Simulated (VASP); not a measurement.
# Co (Fd-3m) in VASP: notebook, part 3 of 4

VASP 6.6.1. The steps go on from the part before.

## 4. Single point, BLYP

This run uses another cell than the first one, of 15.65 Å³/atom, 0.893 times its volume.

Contents of INCAR:

```
  AGGAC = 1.0
  AGGAX = 1.0
  ALDAC = 0.0
  ALDAX = 1.0
  ALGO = Normal
  EDIFF = 1E-6
  ENCUT = 520
  GGA = B5
  ISIF = 2
  ISMEAR = -1
  LASPH = T
  LCHARG = T
  LELF = T
  LREAL = F
  LVHAR = T
  LWAVE = F
  NBANDS = 16
  NELM = 80
  PREC = Accurate
  SIGMA = 0.1
```

Contents of KPOINTS:

```
k-points
0
Gamma
  18 18 18
```

Contents of POSCAR:

```
Co
1.0
    0.0000000000      2.5014464468      2.5014464468
    2.5014464468      0.0000000000      2.5014464468
    2.5014464468      2.5014464468      0.0000000000
Co
2
Direct
    0.1250000000      0.1250000000      0.1250000000
    0.8750000000      0.8750000000      0.8750000000
```

Potentials or basis: VASP PAW PBE potentials, release 64 (Co).

Launch:

```bash
$ cat potpaw_PBE.64/Co/POTCAR > POTCAR
$ mpirun -np 1 vasp_std > vasp.out
```

OUTCAR:

```text
EDIFF = 1E-6
   ENCUT = 520
   GGA = B5
   ISIF = 2
   ISMEAR = -1
   LASPH = T
   LREAL = F
   NELM = 80
   PREC = Accurate

 ion  position               nearest neighbor table
   1  0.125  0.125  0.125-   2 2.17   2 2.17   2 2.17   2 2.17
   2  0.875  0.875  0.875-   1 2.17   1 2.17   1 2.17   1 2.17

  LATTYP: Found a face centered cubic cell.
 ALAT       =     5.0028928936

  Lattice vectors:

 A1 = (   0.0000000000,   2.5014464468,   2.5014464468)
 A2 = (   2.5014464468,   0.0000000000,   2.5014464468)
 A3 = (   2.5014464468,   2.5014464468,   0.0000000000)

Analysis of symmetry for initial positions (statically):
=====================================================================
 Subroutine PRICEL returns:
 Original cell was already a primitive cell.

 Routine SETGRP: Setting up the symmetry group for a
 face centered cubic supercell.

 Subroutine GETGRP returns: Found 48 space group operations
 (whereof 12 operations were pure point group operations)
 out of a pool of 48 trial point group operations.

The static configuration has the point symmetry D_3d.
 The point group associated with its full space group is O_h .

Analysis of symmetry for dynamics (positions and initial velocities):
=====================================================================
 Subroutine PRICEL returns:
 Original cell was already a primitive cell.

 Routine SETGRP: Setting up the symmetry group for a
 face centered cubic supercell.

 Subroutine GETGRP returns: Found 48 space group operations
 (whereof 12 operations were pure point group operations)
 out of a pool of 48 trial point group operations.

The dynamic configuration has the point symmetry D_3d.
 The point group associated with its full space group is O_h .

 Subroutine INISYM returns: Found 48 space group operations
 (whereof 12 operations are pure point group operations),
 and found     1 'primitive' translations

----------------------------------------------------------------------------------------

                                     Primitive cell

  volume of cell :      31.3043

  direct lattice vectors                    reciprocal lattice vectors
     0.000000000  2.501446447  2.501446447    -0.199884351  0.199884351  0.199884351
     2.501446447  0.000000000  2.501446447     0.199884351 -0.199884351  0.199884351
     2.501446447  2.501446447  0.000000000     0.199884351  0.199884351 -0.199884351

  length of vectors
     3.537579491  3.537579491  3.537579491     0.346209852  0.346209852  0.346209852

  position of ions in fractional coordinates (direct lattice)
     0.125000000  0.125000000  0.125000000
     0.875000000  0.875000000  0.875000000

  ion indices of the primitive-cell ions
   primitive index   ion index
                 1           1
                 2           2

----------------------------------------------------------------------------------------

 KPOINTS: k-points

Automatic generation of k-mesh.
 Grid dimensions read from file:
 generate k-points for:   18   18   18

 Generating k-lattice:

  Cartesian coordinates                     Fractional coordinates (reciprocal lattice)
    -0.011104686  0.011104686  0.011104686     0.055555556  0.000000000  0.000000000
     0.011104686 -0.011104686  0.011104686     0.000000000  0.055555556  0.000000000
     0.011104686  0.011104686 -0.011104686     0.000000000  0.000000000  0.055555556

  Length of vectors
     0.019233881  0.019233881  0.019233881

  Shift w.r.t. Gamma in fractional coordinates (k-lattice)
     0.000000000  0.000000000  0.000000000

 Subroutine IBZKPT returns following result:
 ===========================================

 Found    195 irreducible k-points:

 Following reciprocal coordinates:
            Coordinates               Weight
  0.000000  0.000000  0.000000      1.000000
  0.055556  0.000000  0.000000      8.000000
  0.111111  0.000000  0.000000      8.000000
  0.166667  0.000000  0.000000      8.000000
  0.222222  0.000000  0.000000      8.000000
  0.277778  0.000000  0.000000      8.000000
[... 16 lines left out ...]
 -0.277778  0.055556  0.000000     24.000000
 -0.222222  0.055556  0.000000     24.000000
 [... further k-points ...]
   k-points           NKPTS =    195   k-points in BZ     NKDIM =    195   number of bands    NBANDS=     16
   number of dos      NEDOS =    301   number of ions     NIONS =      2
   total plane-waves  NPLWV =  21952
   dimension x,y,z NGX =    28 NGY =   28 NGZ =   28
   dimension x,y,z NGXF=    56 NGYF=   56 NGZF=   56
   ions per type =               2
   NGX,Y,Z   is equivalent  to a cutoff of  13.16, 13.16, 13.16 a.u.
   NGXF,Y,Z  is equivalent  to a cutoff of  26.32, 26.32, 26.32 a.u.
 SYSTEM =  unknown system
   PREC   = accura    normal or accurate (medium, high low for compatibility)
   ISTART =      0    job   : 0-new  1-cont  2-samecut
   ICHARG =      2    charge: 1-file 2-atom 10-const
   ISPIN  =      1    spin polarized calculation?
   LNONCOLLINEAR =      F non collinear calculations
   LSORBIT =      F    spin-orbit coupling
   LASPH  =      T    aspherical Exc in radial PAW
   ENCUT  =  520.0 eV  38.22 Ry    6.18 a.u.   6.58  6.58  6.58*2*pi/ulx,y,z
   NELM   =     80;   NELMIN=  2; NELMDL= -5     # of ELM steps
   EDIFF  = 0.1E-05   stopping-criterion for ELM
   LREAL  =      F    real-space projection
   EDIFFG = 0.1E-04   stopping-criterion for IOM
   NSW    =      0    number of steps for IOM
   IBRION =     -1    ionic relax: 0-MD 1-quasi-New 2-CG
   NFREE  =      0    steps in history (QN), initial steepest desc. (CG)
   ISIF   =      2    stress and relaxation
   ISYM   =      2    0-nonsym 1-usesym 2-fastsym
   POTIM  = 0.5000    time-step for ionic-motion
   TEBEG  =    0.0;   TEEND  =   0.0 temperature during run
   PSTRESS=    0.0 pullay stress
   NELECT =      18.0000    total number of electrons
   NUPDOWN=      -1.0000    fix difference up-down
   EMIN   =  10.00;   EMAX   =-10.00  energy-range for DOS
   EFERMI =   0.00;   METHOD = LEGACY
   ISMEAR =    -1;   SIGMA  =   0.10  broadening in eV -4-tet -1-fermi 0-gaus
   EFERMI_NEDOS =   21; number of points for ismear=-14 and -15
   IALGO  =     38    algorithm
   IMIX   =      4    mixing-type and parameters
     AMIX     =   0.40;   BMIX     =  1.00
     AMIX_MAG =   1.60;   BMIX_MAG =  1.00
  volume/ion in A,a.u.               =      15.65       105.63
  Fermi-wavevector in a.u.,A,eV,Ry     =   1.361333  2.572547 25.214701  1.853228
  Thomas-Fermi vector in A             =   2.487918
   LORBIT       =      0    0 simple, 1 ext, 2 COOP (PROOUT), +10 PAW based schemes
   GGA     = B5    functional components
   LHFCALC =     F    Hartree Fock is set to
   AEXX    =    0.0000 exact exchange contribution
   IVDW    =     0    specifies the selected vdW correction
   LEPSILON=     F    determine dielectric tensor
   LRPA    =     F    only Hartree local field effects (RPA)
 non-spin polarized calculation
  energy-cutoff  :      520.00
  volume of cell :       31.30
 maximum number of plane-waves:       872
   NGX = 13   NGY = 13   NGZ = 13

 number of electron      18.0000012 magnetization

 Free energy of the ion-electron system (eV)
  ---------------------------------------------------
  ext. energy  EPLUGINS =         0.00000000
  ---------------------------------------------------
  free energy    TOTEN  =       -10.18319623 eV

  energy without entropy =      -10.02726683  energy(sigma->0) =      -10.10523153

 E-fermi :   6.2218     XC(G=0): -10.4643

 val. band max:        6.2211645895   @ k =   0.5000   0.2778   0.1111
 cond. band min:       6.2270310660   @ k =   0.4444   0.1111   0.0556
 fundamental gap:      0.0058664764
 Fermi energy:         6.2217721338

 k-point     1 :       0.0000    0.0000    0.0000
  band No.  band energies     occupation
      1      -0.2729      2.00000
      2       3.4012      2.00000
      3       3.4012      2.00000
      4       3.5524      2.00000
      5       3.5524      2.00000
      6       3.5524      2.00000
[... 8 lines left out ...]
     15      19.4077      0.00000
     16      19.4077      0.00000
[... 419 lines left out ...]
 k-point    24 :      -0.2222    0.0556    0.0000
  band No.  band energies     occupation
      1       0.8258      2.00000
      2       3.1570      2.00000
      3       3.3232      2.00000
      4       3.6167      2.00000
      5       3.8045      2.00000
      6       3.9539      2.00000
[... 8 lines left out ...]
     15      19.7014      0.00000
     16      20.4056      0.00000

 [... further k-points ...]
[... 5 lines left out ...]
  --------------------------------------------------------------------------------------
  -------------------------------------------------------------------------------------
  Total       -0.0744403     -0.0744403     -0.0744403     -0.0000000      0.0000000      0.0000000
  in kB       -3.8099140     -3.8099140     -3.8099140     -0.0000000      0.0000000      0.0000000
  external PRESSURE =      -3.8099140 kB  Pullay stress =       0.0000000 kB

 VOLUME and BASIS-vectors are now :
 -----------------------------------------------------------------------------
  energy-cutoff  :      520.00
  volume of cell :       31.30
      direct lattice vectors                 reciprocal lattice vectors
     0.000000000  2.501446447  2.501446447    -0.199884351  0.199884351  0.199884351
     2.501446447  0.000000000  2.501446447     0.199884351 -0.199884351  0.199884351
     2.501446447  2.501446447  0.000000000     0.199884351  0.199884351 -0.199884351

 POSITION                                       TOTAL-FORCE (eV/Angst)
 -----------------------------------------------------------------------------------
      0.62536      0.62536      0.62536         0.000000     -0.000000     -0.000000
      4.37753      4.37753      4.37753        -0.000000      0.000000      0.000000
 -----------------------------------------------------------------------------------
    total drift:                                0.000000      0.000000     -0.000000

  FREE ENERGIE OF THE ION-ELECTRON SYSTEM (eV)
  ---------------------------------------------------
  free  energy   TOTEN  =       -10.1831962292 eV

  energy  without entropy=      -10.0272668311  energy(sigma->0) =      -10.10523153
```

OSZICAR:

```text
N       E                     dE             d eps       ncg     rms          rms(c)
DAV:   1     0.852169157668E+02    0.85217E+02   -0.82390E+03  6240   0.138E+03
DAV:   2    -0.917544189818E+01   -0.94392E+02   -0.85349E+02  6296   0.232E+02
DAV:   3    -0.115974484406E+02   -0.24220E+01   -0.23741E+01  7360   0.525E+01
DAV:   4    -0.116357190095E+02   -0.38271E-01   -0.38261E-01  8888   0.524E+00
DAV:   5    -0.116360220927E+02   -0.30308E-03   -0.30307E-03  7672   0.482E-01    0.106E+01
DAV:   6    -0.110350985119E+02    0.60092E+00   -0.13050E+01  7224   0.640E+01    0.714E+00
DAV:   7    -0.102013893144E+02    0.83371E+00   -0.33389E+00  7312   0.297E+01    0.147E+00
DAV:   8    -0.101859378076E+02    0.15452E-01   -0.27582E-02  8232   0.183E+00    0.577E-01
DAV:   9    -0.101832156694E+02    0.27221E-02   -0.42731E-03  9072   0.941E-01    0.100E-01
DAV:  10    -0.101831909628E+02    0.24707E-04   -0.19321E-04  7376   0.198E-01    0.253E-02
DAV:  11    -0.101831958085E+02   -0.48457E-05   -0.15822E-05  6992   0.441E-02    0.495E-03
DAV:  12    -0.101831962292E+02   -0.42072E-06   -0.51961E-07  6064   0.566E-03
   1 F= -.10183196E+02 E0= -.10105232E+02  d E =-.155929E+00
```

stdout:

```text
POSCAR found type information on POSCAR Co
 POSCAR found :  1 types and       2 ions
 scaLAPACK will be used
 -----------------------------------------------------------------------------
|                                                                             |
|                                                                             |
|     You enforced a specific xc type in the INCAR file but a different       |
|     I HOPE YOU KNOW WHAT YOU ARE DOING!                                     |
|                                                                             |
 -----------------------------------------------------------------------------

 LDA part: xc-table for (Slater(with rela. corr.)+VWN5), standard interpolation
 POSCAR, INCAR and KPOINTS ok, starting setup
 FFT: planning ... GRIDC
 FFT: planning ... GRID_SOFT
 FFT: planning ... GRID
 WAVECAR not read
 entering main loop
```

Wall time 68 s (1 thread of Intel Xeon 6975P-C, shared host); peak memory 0.22 GiB.

What came out:

| Quantity | Value |
| --- | --- |
| Free energy | -10.1832 eV |
| Pressure | -0.4 GPa |
| Band gap on the k mesh | zero (band 9 reaches 6.65 eV, above the bottom of band 10 at 5.93 eV) |

Levels at points of the mesh, in eV from the Fermi level:
| k point | band 7 | band 8 | band 9 | band 10 | band 11 | band 12 |
| --- | --- | --- | --- | --- | --- | --- |
| (0.00, 0.00, 0.00) | -0.98 | -0.98 | -0.98 | 0.25 | 0.25 | 12.87 |
| (0.50, 0.00, 0.00) | -1.21 | -0.56 | -0.56 | 0.07 | 0.07 | 1.38 |
| (0.50, 0.50, 0.00) | -1.24 | -1.24 | 0.23 | 0.23 | 1.83 | 1.83 |

Caveat: the PAW data sets were made with another functional, which shifts forces and pressure a little; the run has no spin polarisation.

## 5. Single point, BLYP, collinear spin, ferromagnetic start

This run uses another cell than the first one, of 17.14 Å³/atom, 0.978 times its volume.

Contents of INCAR:

```
PREC = Accurate ; ENCUT = 520
EDIFF = 1E-7 ; ISMEAR = -1
SIGMA = 0.05 ; LREAL = F
LASPH = T ; NELM = 150
ALGO = Normal ; ISIF = 2
LWAVE = F ; LCHARG = T
ISPIN = 2 ; MAGMOM = 1.7 1.7
LORBIT = 11 ; LMAXMIX = 4
GGA = B5 ; ALDAX = 1.0
AGGAX = 1.0 ; AGGAC = 1.0
ALDAC = 0.0 ; LELF = T
LVHAR = T ; NBANDS = 20
```

Contents of KPOINTS:

```
regular mesh
0
Gamma
  11 11 11
```

Contents of POSCAR:

```
Co
1.0
    0.0000000000      2.5781953392      2.5781953392
    2.5781953392      0.0000000000      2.5781953392
    2.5781953392      2.5781953392      0.0000000000
Co
2
Direct
    0.1250000000      0.1250000000      0.1250000000
    0.8750000000      0.8750000000      0.8750000000
```

Launch:

```bash
$ cat potpaw_PBE.64/Co/POTCAR > POTCAR
$ mpirun -np 1 vasp_std > vasp.out
```

Wall time 86 s (1 thread of Intel Xeon 6975P-C, shared host); peak memory 0.2 GiB.

It converged, with:

| Property | Result |
| --- | --- |
| Free energy | -10.2851 eV |
| Pressure | -0.3 GPa |
| Net moment | 3.40 μB per cell |
| Site moments | Co +1.70 μB |
| Valence electrons inside the program's atomic spheres | Co 8.16 |

Levels at points of the mesh, in eV from the Fermi level:
Spin up:
```
           k point  band 9  band 10  band 11  band 12  band 13  band 14
(0.00, 0.00, 0.00)   -1.55    -0.66    -0.66    11.79    11.79    11.79
```
Spin down:
```tsv
k point	band 4	band 5	band 6	band 7	band 8	band 9	band 10	band 11
(0.00, 0.00, 0.00)	-1.61	-1.59	-1.59	0.01	0.01	0.01	1.33	1.33
```

Caveat: the PAW data sets were made with another functional, which shifts forces and pressure a little.

[end of part 3 of 4]
